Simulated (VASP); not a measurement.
# RbClF (P4/nmm) in VASP: single point with PBE

Aim: the single point of RbClF with PBE.

Program: VASP 6.6.1. These are calculated values, not measurements. Logs are shortened: lines on timing, memory, paths and dates and some standing lists are left out, and cuts for length are marked.

### 1 The cell of the first run

The structure is tetragonal, space group P4/nmm (No. 129). The conventional cell has a = 4.312 Å, b = 4.312 Å, c = 7.830 Å, α = 90.00°, β = 90.00°, γ = 90.00°. Rb (site symmetry 4mm) has 4 F at 2.64 Å and 5 Cl at 3.28 to 3.56 Å within 3.6 Å. Cl (site symmetry 4mm) has 6 Rb at 3.28 to 4.27 Å and 4 F at 3.49 Å and 8 Cl at 3.85 to 4.31 Å within 4.4 Å. Within 3.5 Å of F (site symmetry -4m2) lie 4 Rb at 2.64 Å and 4 F at 3.05 Å and 4 Cl at 3.49 Å.

### 2 Single point, PBE

POSCAR reads:

```
RbClF
1.0
    4.3124140000      0.0000000000      0.0000000000
    0.0000000000      4.3124140000      0.0000000000
    0.0000000000      0.0000000000      7.8304370000
Rb Cl F
2 2 2
Direct
    0.0000000000      0.5000000000      0.1950000000
    0.5000000000      0.0000000000      0.8050000000
    0.0000000000      0.5000000000      0.6500000000
    0.5000000000      0.0000000000      0.3500000000
    0.5000000000      0.5000000000      0.0000000000
    0.0000000000      0.0000000000      0.0000000000
```

INCAR.step1 reads:

```
ALGO     = Normal         # electronic algorithm
EDIFF    = 1E-7           # SCF threshold, eV
ENCUT    = 520            # plane-wave cutoff, eV
GGA      = PE             # functional
ISIF     = 2              # what is computed and relaxed
ISMEAR   = -1             # smearing method
LASPH    = T              # aspherical terms in the spheres
LCHARG   = T              # write CHGCAR
LREAL    = F              # projectors in reciprocal space
LWAVE    = F              # write WAVECAR
NBANDS   = 32             # bands
NELM     = 60             # most SCF steps
PREC     = Accurate       # precision mode
SIGMA    = 0.1            # smearing width, eV
```

KPOINTS.step1 reads:

```
k-points
0
Gamma
  8 8 5
```

INCAR.step2 reads:

```
ALGO     = Normal         # electronic algorithm
EDIFF    = 1E-7           # SCF threshold, eV
ENCUT    = 520            # plane-wave cutoff, eV
GGA      = PE             # functional
ICHARG   = 11             # starting density
ISIF     = 2              # what is computed and relaxed
ISMEAR   = -5             # smearing method
LASPH    = T              # aspherical terms in the spheres
LCHARG   = F              # write CHGCAR
LORBIT   = 11             # projections on sites
LREAL    = F              # projectors in reciprocal space
LWAVE    = F              # write WAVECAR
NBANDS   = 32             # bands
NEDOS    = 1001           # points of the DOS
NELM     = 60             # most SCF steps
PREC     = Accurate       # precision mode
SIGMA    = 0.1            # smearing width, eV
```

KPOINTS.step2 reads:

```
k-points
0
Gamma
  12 12 8
```

Potentials or basis: VASP PAW PBE potentials, release 64 (Rb_sv, Cl, F).

Launch:

```bash
cat potpaw_PBE.64/Rb_sv/POTCAR potpaw_PBE.64/Cl/POTCAR potpaw_PBE.64/F/POTCAR > POTCAR
cp INCAR.step1 INCAR
cp KPOINTS.step1 KPOINTS
mpirun -np 1 vasp_std > vasp.out
cp INCAR.step2 INCAR
cp KPOINTS.step2 KPOINTS
mpirun -np 1 vasp_std > vasp.out
```

OUTCAR:

```text
EDIFF = 1E-7
   ENCUT = 520
   GGA = PE
   ICHARG = 11
   ISIF = 2
   ISMEAR = -5
   LASPH = T
   LORBIT = 11
   LREAL = F
   NELM = 60
   PREC = Accurate

 ion  position               nearest neighbor table
   1  0.000  0.500  0.195-   5 2.64   6 2.64   6 2.64   5 2.64   4 3.28   4 3.28   4 3.28   4 3.28
                             3 3.56   2 4.32   2 4.32   2 4.32   2 4.32   2 5.67   2 5.67   2 5.67
   2  0.500  0.000  0.805-   5 2.64   6 2.64   5 2.64   6 2.64   3 3.28   3 3.28   3 3.28   3 3.28
                             4 3.56   1 4.32   1 4.32   1 4.32   1 4.32   1 5.67   1 5.67   1 5.67
   3  0.000  0.500  0.650-   2 3.28   2 3.28   2 3.28   2 3.28   1 3.56
   4  0.500  0.000  0.350-   1 3.28   1 3.28   1 3.28   1 3.28   2 3.56
   5  0.500  0.500  0.000-   1 2.64   2 2.64   2 2.64   1 2.64
   6  0.000  0.000  0.000-   1 2.64   2 2.64   1 2.64   2 2.64

  LATTYP: Found a simple tetragonal cell.
 ALAT       =     4.3124140000
 C/A-ratio  =     1.8157897178

  Lattice vectors:

 A1 = (   4.3124140000,   0.0000000000,   0.0000000000)
 A2 = (   0.0000000000,   4.3124140000,   0.0000000000)
 A3 = (   0.0000000000,   0.0000000000,   7.8304370000)

Analysis of symmetry for initial positions (statically):
=====================================================================
 Subroutine PRICEL returns:
 Original cell was already a primitive cell.

 Routine SETGRP: Setting up the symmetry group for a
 simple tetragonal supercell.

 Subroutine GETGRP returns: Found 16 space group operations
 (whereof  8 operations were pure point group operations)
 out of a pool of 16 trial point group operations.

The static configuration has the point symmetry D_2d.
 The point group associated with its full space group is D_4h.

Analysis of symmetry for dynamics (positions and initial velocities):
=====================================================================
 Subroutine PRICEL returns:
 Original cell was already a primitive cell.

 Routine SETGRP: Setting up the symmetry group for a
 simple tetragonal supercell.

 Subroutine GETGRP returns: Found 16 space group operations
 (whereof  8 operations were pure point group operations)
 out of a pool of 16 trial point group operations.

The dynamic configuration has the point symmetry D_2d.
 The point group associated with its full space group is D_4h.

 Subroutine INISYM returns: Found 16 space group operations
 (whereof  8 operations are pure point group operations),
 and found     1 'primitive' translations

----------------------------------------------------------------------------------------

                                     Primitive cell

  volume of cell :     145.6220

  direct lattice vectors                    reciprocal lattice vectors
     4.312414000  0.000000000  0.000000000     0.231888682  0.000000000  0.000000000
     0.000000000  4.312414000  0.000000000     0.000000000  0.231888682  0.000000000
     0.000000000  0.000000000  7.830437000     0.000000000  0.000000000  0.127706793

  length of vectors
     4.312414000  4.312414000  7.830437000     0.231888682  0.231888682  0.127706793

  position of ions in fractional coordinates (direct lattice)
     0.000000000  0.500000000  0.195000000
     0.500000000  0.000000000  0.805000000
     0.000000000  0.500000000  0.650000000
     0.500000000  0.000000000  0.350000000
     0.500000000  0.500000000  0.000000000
     0.000000000  0.000000000  0.000000000

  ion indices of the primitive-cell ions
   primitive index   ion index
                 1           1
                 2           2
                 3           3
                 4           4
                 5           5
                 6           6

----------------------------------------------------------------------------------------

 KPOINTS: k-points

Automatic generation of k-mesh.
 Grid dimensions read from file:
 generate k-points for:   12   12    8

 Generating k-lattice:

  Cartesian coordinates                     Fractional coordinates (reciprocal lattice)
     0.019324057  0.000000000  0.000000000     0.083333333  0.000000000  0.000000000
     0.000000000  0.019324057  0.000000000     0.000000000  0.083333333  0.000000000
     0.000000000  0.000000000  0.015963349     0.000000000  0.000000000  0.125000000

  Length of vectors
     0.019324057  0.019324057  0.015963349

  Shift w.r.t. Gamma in fractional coordinates (k-lattice)
     0.000000000  0.000000000  0.000000000

 TETIRR: Found   1728 inequivalent tetrahedra from     6912

 Subroutine IBZKPT returns following result:
 ===========================================

 Found    140 irreducible k-points:

 Following reciprocal coordinates:
            Coordinates               Weight
  0.000000  0.000000  0.000000      1.000000
  0.083333  0.000000  0.000000      4.000000
  0.166667  0.000000  0.000000      4.000000
  0.250000  0.000000  0.000000      4.000000
  0.333333  0.000000  0.000000      4.000000
  0.416667  0.000000  0.000000      4.000000
[... 16 lines left out ...]
  0.333333  0.333333  0.000000      4.000000
  0.416667  0.333333  0.000000      8.000000
 [... further k-points ...]
   k-points           NKPTS =    140   k-points in BZ     NKDIM =    140   number of bands    NBANDS=     32
   number of dos      NEDOS =   1001   number of ions     NIONS =      6
   total plane-waves  NPLWV =  61440
   dimension x,y,z NGX =    32 NGY =   32 NGZ =   60
   dimension x,y,z NGXF=    64 NGYF=   64 NGZF=  120
   ions per type =               2   2   2
   NGX,Y,Z   is equivalent  to a cutoff of  12.34, 12.34, 12.74 a.u.
   NGXF,Y,Z  is equivalent  to a cutoff of  24.67, 24.67, 25.48 a.u.
 SYSTEM =  unknown system
   PREC   = accura    normal or accurate (medium, high low for compatibility)
   ISTART =      0    job   : 0-new  1-cont  2-samecut
   ICHARG =     11    charge: 1-file 2-atom 10-const
   ISPIN  =      1    spin polarized calculation?
   LNONCOLLINEAR =      F non collinear calculations
   LSORBIT =      F    spin-orbit coupling
   LASPH  =      T    aspherical Exc in radial PAW
   ENCUT  =  520.0 eV  38.22 Ry    6.18 a.u.   8.02  8.02 14.56*2*pi/ulx,y,z
   NELM   =     60;   NELMIN=  2; NELMDL=  0     # of ELM steps
   EDIFF  = 0.1E-06   stopping-criterion for ELM
   LREAL  =      F    real-space projection
   EDIFFG = 0.1E-05   stopping-criterion for IOM
   NSW    =      0    number of steps for IOM
   IBRION =     -1    ionic relax: 0-MD 1-quasi-New 2-CG
   NFREE  =      0    steps in history (QN), initial steepest desc. (CG)
   ISIF   =      2    stress and relaxation
   ISYM   =      2    0-nonsym 1-usesym 2-fastsym
   POTIM  = 0.5000    time-step for ionic-motion
   TEBEG  =    0.0;   TEEND  =   0.0 temperature during run
   PSTRESS=    0.0 pullay stress
   NELECT =      46.0000    total number of electrons
   NUPDOWN=      -1.0000    fix difference up-down
   EMIN   =  10.00;   EMAX   =-10.00  energy-range for DOS
   EFERMI =   0.00;   METHOD = LEGACY
   ISMEAR =    -5;   SIGMA  =   0.10  broadening in eV -4-tet -1-fermi 0-gaus
   EFERMI_NEDOS =   21; number of points for ismear=-14 and -15
   IALGO  =     38    algorithm
   IMIX   =      4    mixing-type and parameters
     AMIX     =   0.40;   BMIX     =  1.00
     AMIX_MAG =   1.60;   BMIX_MAG =  1.00
  volume/ion in A,a.u.               =      24.27       163.78
  Fermi-wavevector in a.u.,A,eV,Ry     =   1.114941  2.106933 16.913307  1.243093
  Thomas-Fermi vector in A             =   2.251541
   LORBIT       =     11    0 simple, 1 ext, 2 COOP (PROOUT), +10 PAW based schemes
   GGA     = PE    functional components
   LHFCALC =     F    Hartree Fock is set to
   AEXX    =    0.0000 exact exchange contribution
   IVDW    =     0    specifies the selected vdW correction
   LEPSILON=     F    determine dielectric tensor
   LRPA    =     F    only Hartree local field effects (RPA)
 non-spin polarized calculation
 Fermi weights with tetrahedron method with Bloechl corrections
  energy-cutoff  :      520.00
  volume of cell :      145.62
 maximum number of plane-waves:      3992

 number of electron      45.9999985 magnetization

 Free energy of the ion-electron system (eV)
  ---------------------------------------------------
  ext. energy  EPLUGINS =         0.00000000
  ---------------------------------------------------
  free energy    TOTEN  =       -16.88652743 eV

  energy without entropy =      -16.88652743  energy(sigma->0) =      -16.88652743

 E-fermi :  -2.4724     XC(G=0):  -8.2390

 val. band max:       -2.4587201382   @ k =   0.1667   0.0000   0.3750
 cond. band min:      -2.4710328090   @ k =   0.3333   0.2500   0.3750
 fundamental gap:     -0.0123126708
 Fermi energy:        -2.4724280699

 k-point     1 :       0.0000    0.0000    0.0000
  band No.  band energies     occupation
      1     -24.7646      2.00000
      2     -24.6388      2.00000
      3     -21.6360      2.00000
      4     -21.5441      2.00000
      5     -15.0255      2.00000
      6     -14.8085      2.00000
[... 24 lines left out ...]
     31       8.8145      0.00000
     32       9.1474      0.00000

 k-point     2 :       0.0833    0.0000    0.0000
  band No.  band energies     occupation
      1     -24.7599      2.00000
      2     -24.6383      2.00000
      3     -21.6376      2.00000
      4     -21.5489      2.00000
      5     -15.0216      2.00000
      6     -14.8122      2.00000
[... 24 lines left out ...]
     31       8.8257      0.00000
     32       9.1017      0.00000

 k-point     3 :       0.1667    0.0000    0.0000
  band No.  band energies     occupation
      1     -24.7466      2.00000
      2     -24.6372      2.00000
      3     -21.6411      2.00000
      4     -21.5624      2.00000
      5     -15.0103      2.00000
      6     -14.8232      2.00000
[... 24 lines left out ...]
     31       8.7880      0.00000
     32       8.8786      0.00000

 k-point     4 :       0.2500    0.0000    0.0000
  band No.  band energies     occupation
      1     -24.7269      2.00000
      2     -24.6372      2.00000
      3     -21.6451      2.00000
      4     -21.5815      2.00000
      5     -14.9925      2.00000
      6     -14.8404      2.00000
[... 654 lines left out ...]
     31       8.9665      0.00000
     32       8.9666      0.00000

 k-point    23 :       0.3333    0.3333    0.0000
  band No.  band energies     occupation
      1     -24.6593      2.00000
      2     -24.6270      2.00000
      3     -21.6697      2.00000
      4     -21.6481      2.00000
      5     -14.9069      2.00000
      6     -14.8532      2.00000
[... 24 lines left out ...]
     31       8.9921      0.00000
     32       9.0179      0.00000

 k-point    24 :       0.4167    0.3333    0.0000
  band No.  band energies     occupation
      1     -24.6444      2.00000
      2     -24.6276      2.00000
      3     -21.6728      2.00000
      4     -21.6618      2.00000
      5     -14.8850      2.00000
      6     -14.8572      2.00000
[... 24 lines left out ...]
     31       9.1285      0.00000
     32       9.2973      0.00000

 [... further k-points ...]

------------------------ aborting loop because EDIFF is reached ----------------------------------------

  FORCE on cell =-STRESS in cart. coord.  units (eV):
  Direction    XX          YY          ZZ          XY          YZ          ZX
  --------------------------------------------------------------------------------------
  -------------------------------------------------------------------------------------
  Total        3.8304534      3.8304534      2.6149481      0.0000000      0.0000000      0.0000000
  in kB       42.1438175     42.1438175     28.7704576      0.0000000      0.0000000      0.0000000
  external PRESSURE =      37.6860309 kB  Pullay stress =       0.0000000 kB

 VOLUME and BASIS-vectors are now :
 -----------------------------------------------------------------------------
  energy-cutoff  :      520.00
  volume of cell :      145.62
      direct lattice vectors                 reciprocal lattice vectors
     4.312414000  0.000000000  0.000000000     0.231888682  0.000000000  0.000000000
     0.000000000  4.312414000  0.000000000     0.000000000  0.231888682  0.000000000
     0.000000000  0.000000000  7.830437000     0.000000000  0.000000000  0.127706793

 POSITION                                       TOTAL-FORCE (eV/Angst)
 -----------------------------------------------------------------------------------
      0.00000      2.15621      1.52694        -0.000000      0.000000      0.134828
      2.15621      0.00000      6.30350         0.000000      0.000000     -0.134828
      0.00000      2.15621      5.08978        -0.000000     -0.000000     -0.287273
      2.15621      0.00000      2.74065        -0.000000      0.000000      0.287273
      2.15621      2.15621      0.00000        -0.000000     -0.000000      0.000000
      0.00000      0.00000      0.00000        -0.000000      0.000000      0.000000
 -----------------------------------------------------------------------------------
    total drift:                                0.000000     -0.000000     -0.000000

  FREE ENERGIE OF THE ION-ELECTRON SYSTEM (eV)
  ---------------------------------------------------
  free  energy   TOTEN  =       -16.8865274315 eV

  energy  without entropy=      -16.8865274315  energy(sigma->0) =      -16.88652743

 total charge

# of ion       s       p       d       tot
------------------------------------------
    1        1.943   5.353   0.036   7.332
    2        1.943   5.353   0.036   7.332
    3        1.614   3.364   0.000   4.979
    4        1.614   3.364   0.000   4.979
    5        1.745   4.274   0.000   6.019
    6        1.745   4.274   0.000   6.019
--------------------------------------------------
tot         10.605  25.982   0.073  36.659
```

It took 9.9 min on 1 thread of Intel Xeon (Emerald Rapids), shared host; peak memory 0.62 GiB.

Results:

| Property | Result |
| --- | --- |
| Valence electrons inside the program's atomic spheres | Rb 7.33; Cl 4.98; F 6.02 |

Levels at points of the mesh, in eV from the Fermi level:
```csv
k point,band 19,band 20,band 21,band 22,band 23,band 24,band 25,band 26,band 27,band 28
"(0.00, 0.00, 0.00)",-0.38,-0.30,-0.30,0.17,0.17,0.20,7.31,8.39,9.59,9.89
"(0.50, 0.00, 0.00)",-0.31,-0.31,-0.24,-0.24,-0.05,-0.05,9.01,9.01,10.09,10.09
"(0.50, 0.50, 0.00)",-0.32,-0.32,-0.16,-0.16,-0.14,-0.14,9.70,9.70,10.29,10.29
"(0.00, 0.00, 0.50)",-0.32,-0.25,0.00,0.00,0.01,0.01,8.02,8.79,8.94,9.24
"(0.50, 0.00, 0.50)",-0.25,-0.25,-0.21,-0.21,0.01,0.01,9.06,9.06,10.43,10.43
"(0.50, 0.50, 0.50)",-0.17,-0.17,-0.14,-0.14,-0.14,-0.14,10.15,10.15,10.67,10.67
```
